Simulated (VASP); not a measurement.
# AlGaN2 (P-4m2) in VASP: notebook

Runs on AlGaN2. Level: r2SCAN. Tasks: single point.

Everything below comes from runs of VASP 6.6.1. Logs are shortened: lines on timing, memory, paths and dates and some standing lists are left out, and cuts for length are marked.

## 1. The cell of the first run

Symmetry: P-4m2, No. 115, tetragonal system. The conventional cell has a = 3.188 Å, b = 3.188 Å, c = 4.291 Å, α = 90.00°, β = 90.00°, γ = 90.00°. Within 2.5 Å of Al (site symmetry -4m2) lie 4 N at 1.89 Å. Ga (site symmetry -4m2) has 4 N at 1.95 Å within 2.6 Å. Within 2.5 Å of N (site symmetry 2mm) lie 2 Al at 1.89 Å and 2 Ga at 1.95 Å.

## 2. Single point, r2SCAN (strain +0.015 along x and y, -0.030 along z)

POSCAR

```
AlGaN2
1.0
    3.1879902044      0.0000000000      0.0000000000
    0.0000000000      3.1879902044      0.0000000000
    0.0000000000      0.0000000000      4.2911228018
Al Ga N
1 1 2
Direct
    0.5000000000      0.5000000000      0.5000000000
    0.0000000000      0.0000000000      0.0000000000
    0.5000000000      0.0000000000      0.7382648100
    0.0000000000      0.5000000000      0.2617351900
```

INCAR.step1

```
ALGO     = Normal         # electronic algorithm
EDIFF    = 1E-5           # SCF threshold, eV
ENCUT    = 1460           # plane-wave cutoff, eV
GGA      = PE             # functional
GGA_COMPAT= F            
ISMEAR   = 0              # smearing method
LASPH    = T              # aspherical terms in the spheres
LCHARG   = F              # write CHGCAR
LREAL    = F              # projectors in reciprocal space
LWAVE    = T              # write WAVECAR
NBANDS   = 21             # bands
NELM     = 120            # most SCF steps
PREC     = Accurate       # precision mode
SIGMA    = 0.05           # smearing width, eV
```

INCAR.step2

```
ALGO     = Normal         # electronic algorithm
EDIFF    = 1E-6           # SCF threshold, eV
ENCUT    = 1460           # plane-wave cutoff, eV
GGA_COMPAT= F            
ISIF     = 2              # what is computed and relaxed
ISMEAR   = 0              # smearing method
ISTART   = 1            
LASPH    = T              # aspherical terms in the spheres
LCHARG   = F              # write CHGCAR
LMIXTAU  = T            
LREAL    = F              # projectors in reciprocal space
LWAVE    = F              # write WAVECAR
METAGGA  = R2SCAN         # meta-GGA
NBANDS   = 21             # bands
NELM     = 120            # most SCF steps
PREC     = Accurate       # precision mode
SIGMA    = 0.05           # smearing width, eV
```

KPOINTS

```
k-points
0
Gamma
  8 8 6
```

Potentials or basis: VASP PAW PBE potentials, release 64 (Al, Ga_d, N_h).

The run is started by

```
cat potpaw_PBE.64/Al/POTCAR potpaw_PBE.64/Ga_d/POTCAR potpaw_PBE.64/N_h/POTCAR > POTCAR
cp INCAR.step1 INCAR
mpirun -np 1 vasp_std > vasp.out
cp INCAR.step2 INCAR
mpirun -np 1 vasp_std > vasp.out
```

OUTCAR:

```text
EDIFF = 1E-6
   ENCUT = 1460
   ISIF = 2
   ISMEAR = 0
   ISTART = 1
   LASPH = T
   LREAL = F
   METAGGA = R2SCAN
   NELM = 120
   PREC = Accurate

 ion  position               nearest neighbor table
   1  0.500  0.500  0.500-   3 1.89   4 1.89   3 1.89   4 1.89   2 3.11   2 3.11   2 3.11   2 3.11
                             2 3.11   2 3.11   2 3.11   2 3.11
   2  0.000  0.000  0.000-   3 1.95   4 1.95   4 1.95   3 1.95   1 3.11   1 3.11   1 3.11   1 3.11
                             1 3.11   1 3.11   1 3.11   1 3.11
   3  0.500  0.000  0.738-   1 1.89   1 1.89   2 1.95   2 1.95
   4  0.000  0.500  0.262-   1 1.89   1 1.89   2 1.95   2 1.95

  LATTYP: Found a simple tetragonal cell.
 ALAT       =     3.1879902044
 C/A-ratio  =     1.3460275994

  Lattice vectors:

 A1 = (   3.1879902044,   0.0000000000,   0.0000000000)
 A2 = (   0.0000000000,   3.1879902044,   0.0000000000)
 A3 = (   0.0000000000,   0.0000000000,   4.2911228018)

Analysis of symmetry for initial positions (statically):
=====================================================================
 Subroutine PRICEL returns:
 Original cell was already a primitive cell.

 Routine SETGRP: Setting up the symmetry group for a
 simple tetragonal supercell.

 Subroutine GETGRP returns: Found  8 space group operations
 (whereof  8 operations were pure point group operations)
 out of a pool of 16 trial point group operations.

The static configuration has the point symmetry D_2d.

Analysis of symmetry for dynamics (positions and initial velocities):
=====================================================================
 Subroutine PRICEL returns:
 Original cell was already a primitive cell.

 Routine SETGRP: Setting up the symmetry group for a
 simple tetragonal supercell.

 Subroutine GETGRP returns: Found  8 space group operations
 (whereof  8 operations were pure point group operations)
 out of a pool of 16 trial point group operations.

The dynamic configuration has the point symmetry D_2d.

 Subroutine INISYM returns: Found  8 space group operations
 (whereof  8 operations are pure point group operations),
 and found     1 'primitive' translations

----------------------------------------------------------------------------------------

                                     Primitive cell

  volume of cell :      43.6119

  direct lattice vectors                    reciprocal lattice vectors
     3.187990204  0.000000000  0.000000000     0.313677250  0.000000000  0.000000000
     0.000000000  3.187990204  0.000000000     0.000000000  0.313677250  0.000000000
     0.000000000  0.000000000  4.291122802     0.000000000  0.000000000  0.233039241

  length of vectors
     3.187990204  3.187990204  4.291122802     0.313677250  0.313677250  0.233039241

  position of ions in fractional coordinates (direct lattice)
     0.500000000  0.500000000  0.500000000
     0.000000000  0.000000000  0.000000000
     0.500000000  0.000000000  0.738264810
     0.000000000  0.500000000  0.261735190

  ion indices of the primitive-cell ions
   primitive index   ion index
                 1           1
                 2           2
                 3           3
                 4           4

----------------------------------------------------------------------------------------

 KPOINTS: k-points

Automatic generation of k-mesh.
 Grid dimensions read from file:
 generate k-points for:    8    8    6

 Generating k-lattice:

  Cartesian coordinates                     Fractional coordinates (reciprocal lattice)
     0.039209656  0.000000000  0.000000000     0.125000000  0.000000000  0.000000000
     0.000000000  0.039209656  0.000000000     0.000000000  0.125000000  0.000000000
     0.000000000  0.000000000  0.038839873     0.000000000  0.000000000  0.166666667

  Length of vectors
     0.039209656  0.039209656  0.038839873

  Shift w.r.t. Gamma in fractional coordinates (k-lattice)
     0.000000000  0.000000000  0.000000000

 Subroutine IBZKPT returns following result:
 ===========================================

[... 52 lines left out ...]
      5      -7.5676      2.00000
      6      -7.3993      2.00000
[... 13 lines left out ...]
     20      20.0113      0.00000
     21      21.5215      0.00000

 k-point     2 :       0.1250    0.0000    0.0000
  band No.  band energies     occupation
      1     -10.4591      2.00000
      2      -8.9736      2.00000
      3      -7.6395      2.00000
      4      -7.6373      2.00000
      5      -7.5492      2.00000
      6      -7.4101      2.00000
[... 13 lines left out ...]
     20      19.7946      0.00000
     21      20.9819      0.00000

 k-point     3 :       0.2500    0.0000    0.0000
  band No.  band energies     occupation
      1     -10.1083      2.00000
      2      -9.0008      2.00000
      3      -7.6312      2.00000
      4      -7.6120      2.00000
      5      -7.4848      2.00000
      6      -7.4359      2.00000
[... 13 lines left out ...]
     20      19.1822      0.00000
     21      19.8341      0.00000

 k-point     4 :       0.3750    0.0000    0.0000
  band No.  band energies     occupation
      1      -9.6621      2.00000
      2      -9.0854      2.00000
      3      -7.6249      2.00000
      4      -7.5628      2.00000
      5      -7.4616      2.00000
      6      -7.3075      2.00000
[... 13 lines left out ...]
     20      18.5092      0.00000
     21      18.8585      0.00000

 k-point     5 :       0.5000    0.0000    0.0000
  band No.  band energies     occupation
      1      -9.3415      2.00000
      2      -9.2419      2.00000
      3      -7.6222      2.00000
      4      -7.5429      2.00000
      5      -7.4722      2.00000
      6      -7.0374      2.00000
[... 13 lines left out ...]
     20      18.2590      0.00000
     21      18.2855      0.00000
[... 382 lines left out ...]
     20      18.6423      0.00000
     21      20.2766      0.00000

 k-point    22 :       0.2500    0.1250    0.1667
  band No.  band energies     occupation
      1      -9.9125      2.00000
      2      -9.0212      2.00000
      3      -7.6442      2.00000
      4      -7.5603      2.00000
      5      -7.4759      2.00000
      6      -7.4336      2.00000
[... 13 lines left out ...]
     20      18.8690      0.00000
     21      19.5821      0.00000

 k-point    23 :       0.3750    0.1250    0.1667
  band No.  band energies     occupation
      1      -9.5369      2.00000
      2      -9.0738      2.00000
      3      -7.6286      2.00000
      4      -7.5214      2.00000
      5      -7.4816      2.00000
      6      -7.2370      2.00000
[... 13 lines left out ...]
     20      18.7817      0.00000
     21      18.9994      0.00000

 k-point    24 :       0.5000    0.1250    0.1667
  band No.  band energies     occupation
      1      -9.2983      2.00000
      2      -9.1733      2.00000
      3      -7.6228      2.00000
      4      -7.5074      2.00000
      5      -7.4928      2.00000
      6      -6.9658      2.00000
[... 13 lines left out ...]
     20      18.6280      0.00000
     21      18.7865      0.00000

 [... further k-points ...]
[... 5 lines left out ...]
  --------------------------------------------------------------------------------------
  -------------------------------------------------------------------------------------
  Total       -0.5672543     -0.5672543      0.9601825      0.0000000      0.0000000      0.0000000
  in kB      -20.8393181    -20.8393181     35.2743853      0.0000000      0.0000000      0.0000000
  external PRESSURE =      -2.1347503 kB  Pullay stress =       0.0000000 kB

 VOLUME and BASIS-vectors are now :
 -----------------------------------------------------------------------------
  energy-cutoff  :     1460.00
  volume of cell :       43.61
      direct lattice vectors                 reciprocal lattice vectors
     3.187990204  0.000000000  0.000000000     0.313677250  0.000000000  0.000000000
     0.000000000  3.187990204  0.000000000     0.000000000  0.313677250  0.000000000
     0.000000000  0.000000000  4.291122802     0.000000000  0.000000000  0.233039241

 POSITION                                       TOTAL-FORCE (eV/Angst)
 -----------------------------------------------------------------------------------
      1.59400      1.59400      2.14556        -0.000000     -0.000000      0.000000
      0.00000      0.00000      0.00000         0.000000      0.000000      0.000000
      1.59400      0.00000      3.16798        -0.000000      0.000000     -0.076779
      0.00000      1.59400      1.12314        -0.000000      0.000000      0.076779
 -----------------------------------------------------------------------------------
    total drift:                               -0.000000      0.000000     -0.000000

  FREE ENERGIE OF THE ION-ELECTRON SYSTEM (eV)
  ---------------------------------------------------
  free  energy   TOTEN  =       -41.0534608686 eV

  energy  without entropy=      -41.0534608686  energy(sigma->0) =      -41.05346087
```

Run time: 8.2 min. Hardware: 1 thread of AMD EPYC 9R14 (Zen 4), shared host; peak memory 0.46 GiB.

What came out:

* Free energy: -41.0535 eV
* Pressure: -0.2 GPa
* Largest force: 0.077 eV/Å
* Band gap on the k mesh: 3.41 eV

Forces on the atoms (eV/Å):
```
Al   0.000  0.000  0.000
Ga   0.000  0.000  0.000
N    0.000  0.000 -0.077
N    0.000  0.000  0.077
```

Levels at points of the mesh, in eV from the valence-band top:
| k point | band 11 | band 12 | band 13 | band 14 | band 15 | band 16 |
| --- | --- | --- | --- | --- | --- | --- |
| (0.00, 0.00, 0.00) | -0.05 | 0.00 | 0.00 | 3.41 | 4.01 | 7.92 |
| (0.50, 0.00, 0.00) | -2.63 | -1.17 | -0.81 | 7.72 | 7.78 | 8.47 |
| (0.50, 0.50, 0.00) | -2.13 | -2.13 | -2.09 | 4.00 | 4.00 | 7.35 |
| (0.00, 0.00, 0.50) | -1.72 | -1.09 | -1.09 | 5.95 | 6.19 | 8.60 |
| (0.50, 0.00, 0.50) | -0.72 | -0.66 | -0.34 | 5.83 | 7.28 | 10.06 |
| (0.50, 0.50, 0.50) | -3.30 | -3.20 | -3.20 | 7.14 | 7.14 | 9.71 |

Caveat: the cell differs from its parent crystal (strain +0.015 along x and y, -0.030 along z); the stress differs along the axes, from -2 to 4 GPa; the PAW data sets were made with another functional, which shifts forces and pressure a little.

## 3. Single point, r2SCAN (strain +0.030 along x and y, +0.015 along z)

POSCAR

```
AlGaN2
1.0
    3.2351033602      0.0000000000      0.0000000000
    0.0000000000      3.2351033602      0.0000000000
    0.0000000000      0.0000000000      4.4901955091
Al Ga N
1 1 2
Direct
    0.5000000000      0.5000000000      0.5000000000
    0.0000000000      0.0000000000      0.0000000000
    0.5000000000      0.0000000000      0.7382648100
    0.0000000000      0.5000000000      0.2617351900
```

INCAR.step1

```
PREC = Accurate ; ENCUT = 1460
ISMEAR = 0 ; SIGMA = 0.05
LREAL = F ; LASPH = T
NELM = 120 ; NBANDS = 21
GGA = PE ; ALGO = Normal
EDIFF = 1E-5 ; LWAVE = T
LCHARG = F ; GGA_COMPAT = F
```

INCAR.step2

```
PREC = Accurate ; ENCUT = 1460
EDIFF = 1E-6 ; ISMEAR = 0
SIGMA = 0.05 ; LREAL = F
LASPH = T ; NELM = 120
ALGO = Normal ; ISIF = 2
LWAVE = F ; LCHARG = F
METAGGA = R2SCAN ; LMIXTAU = T
NBANDS = 21 ; ISTART = 1
GGA_COMPAT = F
```

KPOINTS

```
regular mesh
0
Gamma
  8 8 6
```

Potentials or basis: VASP PAW PBE potentials, release 64 (Al, Ga_d, N_h).

The run is started by

```
cat potpaw_PBE.64/Al/POTCAR potpaw_PBE.64/Ga_d/POTCAR potpaw_PBE.64/N_h/POTCAR > POTCAR
cp INCAR.step1 INCAR
mpirun -np 1 vasp_std > vasp.out
cp INCAR.step2 INCAR
mpirun -np 1 vasp_std > vasp.out
```

Wall time 5.5 min (1 thread of Intel Xeon 6975P-C (Granite Rapids), shared host); peak memory 0.52 GiB.

It converged, with:

- Free energy: -40.9298 eV
- Pressure: -13.1 GPa
- Largest force: 0.019 eV/Å
- Band gap on the k mesh: 2.82 eV

Forces in eV/Å, atoms in the order of the input:
```
Al   0.000  0.000  0.000
Ga   0.000  0.000  0.000
N    0.000  0.000 -0.019
N    0.000  0.000  0.019
```

Stress tensor (GPa, compression positive):
```
-13.85   0.00   0.00
  0.00 -13.85   0.00
  0.00   0.00 -11.61
```

Levels at points of the mesh, in eV from the valence-band top:
| k point | band 11 | band 12 | band 13 | band 14 | band 15 | band 16 |
| --- | --- | --- | --- | --- | --- | --- |
| (0.00, 0.00, 0.00) | -0.13 | 0.00 | 0.00 | 2.82 | 3.99 | 7.77 |
| (0.50, 0.00, 0.00) | -2.65 | -1.02 | -0.65 | 7.05 | 7.51 | 8.35 |
| (0.50, 0.50, 0.00) | -2.08 | -2.08 | -2.06 | 3.84 | 3.84 | 6.61 |
| (0.00, 0.00, 0.50) | -1.52 | -0.96 | -0.96 | 5.51 | 5.63 | 8.05 |
| (0.50, 0.00, 0.50) | -0.77 | -0.54 | -0.50 | 5.21 | 6.72 | 9.58 |
| (0.50, 0.50, 0.50) | -3.10 | -2.96 | -2.96 | 6.70 | 6.70 | 8.79 |

Caveat: the cell differs from its parent crystal (strain +0.030 along x and y, +0.015 along z); the cell stands under tension; the PAW data sets were made with another functional, which shifts forces and pressure a little.

## 4. Single point, r2SCAN (strain +0.000 along x and y, -0.030 along z)

POSCAR

```
AlGaN2
1.0
    3.1408770487      0.0000000000      0.0000000000
    0.0000000000      3.1408770487      0.0000000000
    0.0000000000      0.0000000000      4.2911228018
Al Ga N
1 1 2
Direct
    0.5000000000      0.5000000000      0.5000000000
    0.0000000000      0.0000000000      0.0000000000
    0.5000000000      0.0000000000      0.7382648100
    0.0000000000      0.5000000000      0.2617351900
```

INCAR.step1

```
PREC     = Accurate       # precision mode
ENCUT    = 1460           # plane-wave cutoff, eV
ISMEAR   = 0              # smearing method
SIGMA    = 0.05           # smearing width, eV
LREAL    = False          # projectors in reciprocal space
LASPH    = True           # aspherical terms in the spheres
NELM     = 120            # most SCF steps
NBANDS   = 21             # bands
GGA      = PE             # functional
ALGO     = Normal         # electronic algorithm
EDIFF    = 1E-5           # SCF threshold, eV
LWAVE    = True           # write WAVECAR
LCHARG   = False          # write CHGCAR
GGA_COMPAT= False
```

INCAR.step2

```
PREC     = Accurate       # precision mode
ENCUT    = 1460           # plane-wave cutoff, eV
EDIFF    = 1E-6           # SCF threshold, eV
ISMEAR   = 0              # smearing method
SIGMA    = 0.05           # smearing width, eV
LREAL    = False          # projectors in reciprocal space
LASPH    = True           # aspherical terms in the spheres
NELM     = 120            # most SCF steps
ALGO     = Normal         # electronic algorithm
ISIF     = 2              # what is computed and relaxed
LWAVE    = False          # write WAVECAR
LCHARG   = True           # write CHGCAR
METAGGA  = R2SCAN         # meta-GGA
LMIXTAU  = True         
LELF     = True           # ELF
LVHAR    = True         
NBANDS   = 21             # bands
ISTART   = 1            
GGA_COMPAT= False
```

KPOINTS

```
Automatic mesh
0
Gamma
  8 8 6
```

The run is started by

```
cat potpaw_PBE.64/Al/POTCAR potpaw_PBE.64/Ga_d/POTCAR potpaw_PBE.64/N_h/POTCAR > POTCAR
cp INCAR.step1 INCAR
mpirun -np 1 vasp_std > vasp.out
cp INCAR.step2 INCAR
mpirun -np 1 vasp_std > vasp.out
```

It took 9.7 min on 1 thread of Intel Xeon Platinum 8488C (Sapphire Rapids), shared host; peak memory 0.49 GiB.

Results (log left out):

* Free energy: -41.0408 eV
* Pressure: 6.4 GPa
* Largest force: 0.060 eV/Å
* Band gap on the k mesh: 3.63 eV

Forces in eV/Å, atoms in the order of the input:
```
Al   0.000  0.000  0.000
Ga   0.000  0.000  0.000
N    0.000  0.000 -0.060
N    0.000  0.000  0.060
```

Stress tensor (GPa, compression positive):
```
5.15 0.00 0.00
0.00 5.15 0.00
0.00 0.00 8.90
```

Levels at points of the mesh, in eV from the valence-band top:
```csv
k point,band 9,band 10,band 11,band 12,band 13,band 14,band 15,band 16,band 17,band 18
"(0.00, 0.00, 0.00)",-2.59,-2.59,-0.12,0.00,0.00,3.63,4.07,8.24,12.39,12.39
"(0.50, 0.00, 0.00)",-4.52,-2.90,-2.78,-1.17,-0.79,7.90,8.02,8.67,9.26,11.73
"(0.50, 0.50, 0.00)",-5.17,-2.29,-2.26,-2.26,-2.23,3.96,3.96,7.42,9.86,13.79
"(0.00, 0.00, 0.50)",-2.42,-1.75,-1.75,-1.08,-1.08,6.05,6.28,8.91,10.11,12.42
"(0.50, 0.00, 0.50)",-6.38,-1.14,-0.81,-0.64,-0.43,6.08,7.53,10.22,10.51,10.86
"(0.50, 0.50, 0.50)",-4.49,-4.14,-3.40,-3.32,-3.32,7.10,7.10,10.02,11.78,12.68
```

Caveat: the cell differs from its parent crystal (strain +0.000 along x and y, -0.030 along z); the cell stands under pressure; the PAW data sets were made with another functional, which shifts forces and pressure a little.

## 5. Overview

```tsv
cell	gap on the mesh (eV)	pressure (GPa)	largest force (eV/Å)
a = 3.188, b = 3.188, c = 4.291 Å, 4 atoms	3.41	-0.2	0.08
a = 3.235, b = 3.235, c = 4.490 Å, 4 atoms	2.82	-13.1	0.02
a = 3.141, b = 3.141, c = 4.291 Å, 4 atoms	3.63	6.4	0.06
```

Alike in all rows: task single point; level r2SCAN; potentials or basis VASP PAW PBE potentials, release 64 (Al, Ga_d, N_h); no spin polarisation; k mesh 8 × 8 × 6; cutoff (eV) 1460; smearing gaussian 0.05 eV.

Caveats: the PAW data sets were made with another functional, which shifts forces and pressure a little; the stress differs along the axes, from -2 to 4 GPa (at least some runs); the cell stands under tension (at least some runs); the cell stands under pressure (at least some runs).

Total energies depend on the potentials used, so only differences within one code and one set of settings carry meaning.
